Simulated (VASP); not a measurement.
# CaGe3N (Pm) in VASP: a series of runs

The runs below take CaGe3N through relaxation of cell and atoms, single point, with PBE.

Everything below comes from runs of VASP 6.6.1. Logs are shortened: lines on timing, memory, paths and dates and some standing lists are left out, and cuts for length are marked.

**1. The cell of the first run**

The structure is monoclinic, space group Pm (No. 6). The conventional cell has a = 4.408 Å, b = 4.402 Å, c = 4.411 Å, α = 90.00°, β = 90.46°, γ = 90.00°. Within 3.9 Å of Ca (site symmetry m) lie 12 Ge at 2.99 to 3.25 Å and 8 N at 3.77 to 3.87 Å. Ge (site symmetry m) has 2 N at 2.21 Å and 8 Ge at 2.96 to 3.30 Å and 4 Ca at 2.99 to 3.25 Å within 3.3 Å. Ge (site symmetry m) has 2 N at 2.21 Å and 4 Ca at 3.02 to 3.25 Å and 8 Ge at 3.03 to 3.22 Å within 3.3 Å. Within 3.3 Å of Ge (site symmetry m) lie 2 N at 2.20 to 2.22 Å and 8 Ge at 2.96 to 3.30 Å and 4 Ca at 3.03 to 3.20 Å. Within 2.9 Å of N (site symmetry m) lie 6 Ge at 2.20 to 2.22 Å.

The cell was generated, and may not be a known phase.

**2. Relaxation of cell and atoms, PBE**

INCAR

```
PREC     = Accurate       # precision mode
ENCUT    = 600            # plane-wave cutoff, eV
EDIFF    = 1E-6           # SCF threshold, eV
ISMEAR   = 0              # smearing method
SIGMA    = 0.1            # smearing width, eV
LREAL    = F              # projectors in reciprocal space
LASPH    = T              # aspherical terms in the spheres
NELM     = 80             # most SCF steps
ALGO     = Normal         # electronic algorithm
ISIF     = 3              # what is computed and relaxed
LWAVE    = F              # write WAVECAR
LCHARG   = F              # write CHGCAR
GGA      = PE             # functional
IBRION   = 2              # ionic algorithm
NSW      = 90             # ionic steps
EDIFFG   = -0.04          # ionic threshold
```

KPOINTS

```
Automatic mesh
0
Gamma
  4 4 4
```

POSCAR

```
CaGe3N
1.0
    4.4081710800      0.0000000000      0.0000000000
    0.0000000000      4.4020166800      0.0000000000
   -0.0350984500      0.0000000000      4.4103801400
Ca Ge N
1 3 1
Direct
    0.4983771100      0.5000000000      0.5016102200
    0.0409082400      0.0000000000      0.5002214300
    0.0029758900      0.5000000000      0.9690034400
    0.5160099900      0.0000000000      0.0290563200
    0.0140307500      0.0000000000      0.0001086400
```

Potentials or basis: VASP PAW PBE potentials, release 64 (Ca_sv, Ge_d, N).

Started as:

```console
$ cat potpaw_PBE.64/Ca_sv/POTCAR potpaw_PBE.64/Ge_d/POTCAR potpaw_PBE.64/N/POTCAR > POTCAR
$ mpirun -np 1 vasp_std > vasp.out
```

OUTCAR:

```text
PREC = Accurate
   ENCUT = 600
   EDIFF = 1E-6
   ISMEAR = 0
   LREAL = F
   LASPH = T
   NELM = 80
   ISIF = 3
   GGA = PE
   IBRION = 2
   NSW = 90
   EDIFFG = -0.04

 ion  position               nearest neighbor table
   1  0.498  0.500  0.502-   2 2.99   2 2.99   3 3.02   3 3.02   4 3.03   4 3.03
   2  0.041  0.000  0.500-   5 2.21   5 2.21   1 2.99   1 2.99
   3  0.003  0.500  0.969-   5 2.21   5 2.21   1 3.02   1 3.02
   4  0.516  0.000  0.029-   5 2.20   5 2.22   1 3.03   1 3.03
   5  0.014  0.000  0.000-   4 2.20   3 2.21   3 2.21   2 2.21   2 2.21   4 2.22

  LATTYP: Found a simple monoclinic cell.
 ALAT       =     4.4081710800
 B/A-ratio  =     0.9986038654
 C/A-ratio  =     1.0005328099
 COS(beta)  =    -0.0079578942

  Lattice vectors:

 A1 = (   4.4081710800,   0.0000000000,   0.0000000000)
 A2 = (   0.0000000000,   4.4020166800,   0.0000000000)
 A3 = (  -0.0350984500,   0.0000000000,   4.4103801400)

Analysis of symmetry for initial positions (statically):
=====================================================================
 Subroutine PRICEL returns:
 Original cell was already a primitive cell.

 Routine SETGRP: Setting up the symmetry group for a
 simple monoclinic supercell.

 Subroutine GETGRP returns: Found  2 space group operations
 (whereof  2 operations were pure point group operations)
 out of a pool of  4 trial point group operations.

The static configuration has the point symmetry C_1h.

Analysis of symmetry for dynamics (positions and initial velocities):
=====================================================================
 Subroutine PRICEL returns:
 Original cell was already a primitive cell.

 Routine SETGRP: Setting up the symmetry group for a
 simple monoclinic supercell.

 Subroutine GETGRP returns: Found  2 space group operations
 (whereof  2 operations were pure point group operations)
 out of a pool of  4 trial point group operations.

The dynamic configuration has the point symmetry C_1h.

 Subroutine INISYM returns: Found  2 space group operations
 (whereof  2 operations are pure point group operations),
 and found     1 'primitive' translations

----------------------------------------------------------------------------------------

                                     Primitive cell

  volume of cell :      85.5827

[... 108 lines left out ...]
   EFERMI =   0.00;   METHOD = LEGACY
   ISMEAR =     0;   SIGMA  =   0.10  broadening in eV -4-tet -1-fermi 0-gaus
   EFERMI_NEDOS =   21; number of points for ismear=-14 and -15
   IALGO  =     38    algorithm
   IMIX   =      4    mixing-type and parameters
     AMIX     =   0.40;   BMIX     =  1.00
     AMIX_MAG =   1.60;   BMIX_MAG =  1.00
  volume/ion in A,a.u.               =      17.12       115.51
  Fermi-wavevector in a.u.,A,eV,Ry     =   1.429676  2.701697 27.809961  2.043974
  Thomas-Fermi vector in A             =   2.549604
   LORBIT       =      0    0 simple, 1 ext, 2 COOP (PROOUT), +10 PAW based schemes
   GGA     = PE    functional components
   LHFCALC =     F    Hartree Fock is set to
   AEXX    =    0.0000 exact exchange contribution
   IVDW    =     0    specifies the selected vdW correction
   LEPSILON=     F    determine dielectric tensor
   LRPA    =     F    only Hartree local field effects (RPA)
 conjugate gradient relaxation of ions
 non-spin polarized calculation
 Gauss-broadening in eV      SIGMA  =   0.10
  energy-cutoff  :      600.00
  volume of cell :       85.58
 maximum number of plane-waves:      2905
   NGX = 17   NGY = 17   NGZ = 17

--------------------------------------- Ionic step        1  -------------------------------------------

 number of electron      57.0000036 magnetization

 Free energy of the ion-electron system (eV)
  ---------------------------------------------------
  ext. energy  EPLUGINS =         0.00000000
  ---------------------------------------------------
  free energy    TOTEN  =       -21.60367890 eV

  energy without entropy =      -21.57013228  energy(sigma->0) =      -21.58690559

------------------------ aborting loop because EDIFF is reached ----------------------------------------

  FORCE on cell =-STRESS in cart. coord.  units (eV):
  Direction    XX          YY          ZZ          XY          YZ          ZX
  --------------------------------------------------------------------------------------
  -------------------------------------------------------------------------------------
  Total        3.0945078      3.1060131      3.1300580      0.0000000      0.0000000     -0.2571351
  in kB       57.9316649     58.1470545     58.5971937      0.0000000      0.0000000     -4.8137746
  external PRESSURE =      58.2253044 kB  Pullay stress =       0.0000000 kB
[... 98 lines left out ...]
  FREE ENERGIE OF THE ION-ELECTRON SYSTEM (eV)
  ---------------------------------------------------
  free  energy   TOTEN  =       -21.7372593936 eV

  energy  without entropy=      -21.7007437965  energy(sigma->0) =      -21.71900160

[... ionic steps 4 to 59 ...]

--------------------------------------- Ionic step       60  -------------------------------------------

 number of electron      56.9999999 magnetization

------------------------ aborting loop because EDIFF is reached ----------------------------------------
[... 73 lines left out ...]
--------------------------------------- Ionic step       62  -------------------------------------------

 number of electron      56.9999998 magnetization

 Free energy of the ion-electron system (eV)
  ---------------------------------------------------
  ext. energy  EPLUGINS =         0.00000000
  ---------------------------------------------------
  free energy    TOTEN  =       -23.82591365 eV

  energy without entropy =      -23.81968197  energy(sigma->0) =      -23.82279781

 E-fermi :   5.9372     XC(G=0): -10.7439

 val. band max:        5.8760344050   @ k =   0.5000   0.5000   0.5000
 cond. band min:       5.9535248571   @ k =   0.5000   0.2500  -0.0000
 fundamental gap:      0.0774904521
 Fermi energy:         5.9371670264

 k-point     1 :       0.0000    0.0000    0.0000
  band No.  band energies     occupation
      1     -34.9372      2.00000
      2     -19.0259      2.00000
      3     -19.0119      2.00000
      4     -18.9801      2.00000
      5     -18.9691      2.00000
      6     -18.9583      2.00000
[... 877 lines left out ...]
     33       8.8026      0.00000
     34       9.0311      0.00000

 [... further k-points ...]
[... 5 lines left out ...]
  --------------------------------------------------------------------------------------
  -------------------------------------------------------------------------------------
  Total        0.0097059      0.0103268     -0.0275385      0.0000000      0.0000000      0.0168173
  in kB        0.1730677      0.1841401     -0.4910454      0.0000000      0.0000000      0.2998726
  external PRESSURE =      -0.0446125 kB  Pullay stress =       0.0000000 kB
[... 20 lines left out ...]
  FREE ENERGIE OF THE ION-ELECTRON SYSTEM (eV)
  ---------------------------------------------------
  free  energy   TOTEN  =       -23.8259136523 eV

  energy  without entropy=      -23.8196819726  energy(sigma->0) =      -23.82279781

 reached required accuracy - stopping structural energy minimisation
```

Wall time 76 min (1 thread of Intel Xeon Platinum 8259CL at 2.50GHz (Skylake/Cascade Lake), shared host); peak memory 0.28 GiB.

What came out:

| Property | Result |
| --- | --- |
| Free energy | -23.8259 eV |
| Relaxed volume | 17.97 Å³/atom |
| Relaxed cell | a = 5.103 Å, b = 3.410 Å, c = 5.333 Å, α = 90.00°, β = 104.50°, γ = 90.00° |
| Space group after relaxing (to 0.1 Å) | Pm (No. 6) |
| Energy gained by relaxing | 444.4 meV/atom |
| Ionic steps | 62 |
| Pressure after relaxing | 0.0 GPa |
| Largest force after relaxing | 0.029 eV/Å |
| Band gap on the k mesh | zero (an odd number of electrons rules out a gap without spin polarisation) |

Forces on the atoms (eV/Å):
```
Ca  -0.009  0.000  0.012
Ge  -0.017  0.000  0.015
Ge   0.000  0.000  0.002
Ge   0.027  0.000 -0.011
N   -0.001  0.000 -0.019
```

Step by step:
```csv
step,energy change (eV),largest force (eV/Å),pressure (GPa),volume (Å³)
1,0.0000,0.5361,5.82,85.58
3,-0.1336,0.2607,-0.37,92.95
5,-0.1428,0.2531,-0.19,92.73
7,-0.2345,0.6453,0.86,92.04
9,-0.2637,0.9105,1.93,91.61
11,-0.2659,1.0908,2.54,91.43
13,-0.2757,1.1672,2.83,91.48
15,-0.2972,1.4503,3.95,91.67
17,-0.3844,1.4649,3.68,92.74
19,-0.4991,1.8365,3.75,97.25
21,-0.6282,1.3961,2.21,97.62
23,-0.8101,0.8800,-2.08,103.24
25,-0.9651,0.7745,-0.56,99.94
27,-1.1160,1.1800,1.63,95.40
29,-1.3037,1.3820,0.14,98.68
31,-1.3950,0.6197,-0.56,97.93
33,-1.4771,0.8359,-0.23,97.47
35,-1.5941,0.8271,-0.76,97.09
37,-1.7163,0.8771,-0.97,95.23
39,-1.8410,0.8412,1.68,90.07
41,-1.9470,0.6705,-0.76,91.13
43,-2.0368,0.5294,0.87,88.12
45,-2.1065,0.4767,-1.60,91.31
47,-2.1352,0.4674,-0.62,90.11
49,-2.1773,0.5170,0.59,89.36
51,-2.1920,0.3337,0.34,89.79
53,-2.2070,0.2309,-0.71,90.54
55,-2.2171,0.1058,0.35,89.24
57,-2.2210,0.0636,-0.16,90.11
59,-2.2210,0.0635,-0.25,90.07
61,-2.2217,0.0423,0.06,89.80
62,-2.2222,0.0294,0.00,89.85
```

Final structure:
```yaml
crystal:
  lattice:
    - [5.06409, 0.00000, -0.62652]
    - [0.00000, 3.41046, 0.00000]
    - [-0.69111, 0.00000, 5.28802]
  atoms:
    - { symbol: Ca, position: [0.59165, 0.50000, 0.50678] }
    - { symbol: Ge, position: [0.12214, 0.00000, 0.59111] }
    - { symbol: Ge, position: [0.99085, 0.50000, 0.08051] }
    - { symbol: Ge, position: [0.51003, 0.00000, 0.01166] }
    - { symbol: N, position: [0.85763, 0.00000, 0.80995] }
```

Caveat: a cell axis changed by over 15 % at a fixed basis, so the end point is rough; an odd number of electrons without spin polarisation forces a metal; a magnetic or distorted state may lie lower.

**3. Single point, PBE**

This run uses another cell than the first one, of 20.13 Å³/atom.

INCAR

```
SYSTEM = CaGe3N
PREC = Accurate ; ENCUT = 520
EDIFF = 1E-6 ; ISMEAR = 0
SIGMA = 0.1 ; LREAL = .False.
LASPH = .True. ; NELM = 100
ALGO = Normal ; ISIF = 2
LWAVE = .False. ; LCHARG = .False.
GGA = PE ; NBANDS = 36
```

KPOINTS

```
Automatic mesh
0
Gamma
  8 10 8
  0 0 0
```

POSCAR

```
CaGe3N
1.0
    4.9968960339      0.0000000000     -0.0149177388
    0.0000000000      3.8382799987      0.0000000000
   -0.8550449171      0.0000000000      5.2499717543
Ca Ge N
1 3 1
Direct
    0.5949795393      0.5000000000      0.5045092630
    0.0958550198      0.0000000000      0.3102528062
    0.1441361161      0.5000000000      0.9282760492
    0.5154464732      0.0000000000      0.9631030534
    0.7218848316      0.0000000000      0.2938587783
```

Potentials or basis: VASP PAW PBE potentials, release 64 (Ca_sv, Ge_d, N).

Started as:

```console
$ cat potpaw_PBE.64/Ca_sv/POTCAR potpaw_PBE.64/Ge_d/POTCAR potpaw_PBE.64/N/POTCAR > POTCAR
$ mpirun -np 1 vasp_std > vasp.out
```

Run time: 13 min. Hardware: 1 thread of Intel Xeon Platinum 8259CL at 2.50GHz (Skylake/Cascade Lake), shared host; peak memory 0.7 GiB.

It converged, with:

| Item | Value |
| --- | --- |
| Free energy | -24.8195 eV |
| Pressure | 0.0 GPa |
| Largest force | 0.057 eV/Å |
| Band gap on the k mesh | zero (an odd number of electrons rules out a gap without spin polarisation) |

Forces on the atoms (eV/Å):
```
Ca  -0.015  0.000  0.026
Ge  -0.027  0.000  0.003
Ge  -0.007  0.000 -0.003
Ge   0.011  0.000  0.016
N    0.038  0.000 -0.042
```

Stress tensor (GPa, compression positive):
```
-0.07  0.00 -0.05
 0.00  0.09  0.00
-0.05  0.00  0.02
```

Levels at points of the mesh, in eV from the Fermi level:
| k point | band 25 | band 26 | band 27 | band 28 | band 29 | band 30 | band 31 | band 32 | band 33 | band 34 |
| --- | --- | --- | --- | --- | --- | --- | --- | --- | --- | --- |
| (0.00, 0.00, 0.00) | -3.72 | -2.91 | -1.33 | -0.47 | -0.07 | 2.08 | 2.82 | 3.18 | 4.29 | 4.40 |
| (0.50, 0.00, 0.00) | -2.64 | -2.32 | -1.99 | -0.55 | 0.96 | 1.69 | 2.55 | 3.35 | 4.44 | 4.48 |
| (0.00, 0.50, 0.00) | -3.17 | -3.09 | -1.82 | -0.80 | -0.32 | 0.68 | 1.52 | 2.29 | 2.94 | 3.90 |
| (0.50, 0.50, 0.00) | -3.91 | -1.69 | -1.63 | -1.54 | -0.85 | 0.86 | 1.29 | 2.62 | 3.77 | 4.87 |
| (0.00, 0.00, 0.50) | -3.11 | -2.98 | -0.54 | 0.20 | 1.15 | 1.59 | 2.23 | 3.43 | 3.89 | 4.64 |
| (0.50, 0.00, 0.50) | -2.45 | -2.27 | -0.19 | 0.30 | 0.74 | 1.68 | 2.56 | 3.03 | 3.48 | 3.57 |
| (0.00, 0.50, 0.50) | -4.05 | -2.93 | -1.87 | -0.84 | -0.84 | 1.40 | 1.84 | 3.47 | 4.12 | 4.41 |
| (0.50, 0.50, 0.50) | -4.22 | -2.26 | -1.75 | -1.63 | -0.73 | 2.04 | 3.70 | 3.93 | 4.02 | 4.34 |

Caveat: an odd number of electrons without spin polarisation forces a metal; a magnetic or distorted state may lie lower.

The gap in the log of VASP goes by the Fermi energy; the results here count the filled bands.